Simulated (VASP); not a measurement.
Input of a VASP 6.6.1 run:

The input INCAR:

```
SYSTEM = Bi2Te3
PREC = Accurate
ENCUT = 520
EDIFF = 1E-6
ISMEAR = 0
SIGMA = 0.1
LREAL = .False.
LASPH = .True.
NELM = 60
ALGO = Normal
ISIF = 2
LWAVE = .False.
LCHARG = .False.
GGA = PE
NBANDS = 32
```

File KPOINTS:

```
Automatic mesh
0
Gamma
  9 9 9
  0 0 0
```

Contents of POSCAR:

```
Bi2Te3
1.0
    2.2344065589      1.2900352282      9.8566645428
   -2.2344065589      1.2900352282      9.8566645428
    0.0000000000     -2.5800704565      9.8566645428
Bi Te
2 3
Direct
    0.8096681888      0.8096681888      0.8096681888
    0.4003317521      0.4003317521      0.4003317521
    0.6050004740      0.6050004740      0.6050004740
    0.2035891296      0.2035891296      0.2035891296
    0.0064104555      0.0064104555      0.0064104555
```

Potentials or basis: VASP PAW PBE potentials, release 64 (Bi_d, Te).

Launch:

```console
$ cat potpaw_PBE.64/Bi_d/POTCAR potpaw_PBE.64/Te/POTCAR > POTCAR
$ mpirun -np 1 vasp_std > vasp.out
```

Question: Estimate the largest force.

Answer: 0.007 eV/Å.

Question: Predict the band gap on the k mesh.

Answer: Zero (bands 24 and 25 overlap by 0.02 eV).

Question: Estimate the pressure.

Answer: 0.0 GPa.

Forces on the atoms (eV/Å):
```
Bi   0.000  0.000 -0.001
Bi   0.000  0.000  0.001
Te   0.000  0.000  0.000
Te   0.000  0.000  0.007
Te   0.000  0.000 -0.007
```

Caveat: spin-orbit coupling is left out, which moves the levels of the heavy elements.

**Experimental background.**

“Vacancy and Antisite-Induced Ferromagnetism in Liquid-Phase Exfoliated Bi2Te3”, 2024, arxiv:2412.10539 quotes, for a bulk crystal of Bi2Te3: band gap 0.17 eV.

Measured gap of Bi2Te3: 0.17 eV (quoted in “Vacancy and Antisite-Induced Ferromagnetism in Liquid-Phase Exfoliated Bi2Te3”, 2024, arxiv:2412.10539). This calculation gives 0.00 eV (-0.17 eV). Spin-orbit coupling on Bi, Te is left out. The value is that of PBE on a finite k mesh, which can miss the band edges, without temperature or zero-point motion. Semilocal functionals fall short of measured gaps as a rule.

The PBE single point behind this (5 atoms in its input) took 51 min of wall time on one MPI rank of Intel Xeon 8259CL. The host was shared with other jobs, which can slow a run.
